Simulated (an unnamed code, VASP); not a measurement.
**One calculation of AlN, two programs**

```
N Al
1.0
     6.21883    0.00000    0.00000
    -3.10942    5.38567    0.00000
     0.00000    0.00000   27.77595
N Al
16 16
Direct
  0.16667 0.33333 0.28802
  0.16667 0.83333 0.28802
  0.66667 0.33333 0.28802
  0.66667 0.83333 0.28802
  0.33333 0.16667 0.37764
  0.33333 0.66667 0.37764
  0.83333 0.16667 0.37764
  0.83333 0.66667 0.37764
  0.16306 0.33098 0.46797
  0.16695 0.83085 0.47191
  0.66694 0.33185 0.46790
  0.66923 0.83875 0.47230
  0.33117 0.16713 0.55363
  0.33092 0.65813 0.55795
  0.83346 0.17571 0.56260
  0.83157 0.66195 0.55626
  0.33333 0.16667 0.30919
  0.33333 0.66667 0.30919
  0.83333 0.16667 0.30919
  0.83333 0.66667 0.30919
  0.16667 0.33333 0.39881
  0.16667 0.83333 0.39881
  0.66667 0.33333 0.39881
  0.66667 0.83333 0.39881
  0.33618 0.17361 0.48573
  0.33216 0.65736 0.48599
  0.83766 0.17744 0.48957
  0.82778 0.65945 0.48540
  0.17436 0.32757 0.58425
  0.16823 0.83352 0.55795
  0.64926 0.33471 0.58202
  0.66821 0.83501 0.56433
```

Alike in both runs: task single point; functional PBE; dispersion D3(BJ); k mesh 3 × 3 × 1; occupations gaussian, width 0.05 eV; no spin polarisation.

|  | VASP | unnamed code |
| --- | --- | --- |
| version | VASP 6.6.1 | unnamed code |
| potentials or method | VASP PAW PBE potentials, release 64 (N, Al) | scalar-relativistic, plane waves, PAW |
| plane-wave cutoff (eV) | 520 | 420 |
| valence electrons in the cell | 128 | 128 |

The unnamed code gave:

| Item | Value |
| --- | --- |
| gap on the k mesh at the Fermi level (eV) | none |
| rms of the force components (eV/Å) | 0.938 |

Q: What did VASP give for the same quantities?

A: gap on the k mesh at the Fermi level (eV): none; rms of the force components (eV/Å): 0.937.

A gap of «none» marks a metal or a gap that the smearing closes.

The k mesh is coarse, so the values compare programs but aren't converged.

Run times:

|  | VASP | unnamed code |
| --- | --- | --- |
| wall time | not given | 43 s |
| run on | 1 core | 2 threads |
| processor | virtual AMD Turin | Arm Neoverse V2 |
| launch command | `mpirun -np 1 vasp_std > vasp.out` | `dft run input.yaml --threads 2 --pin off --max-ram 6144MiB --backend cpu --events-out ev --progress --plain --runs-dir out` |

Each time is that of a single run on a host shared with other jobs, which can slow it. A run may also have computed things that aren't shown. The unnamed code was a development build.
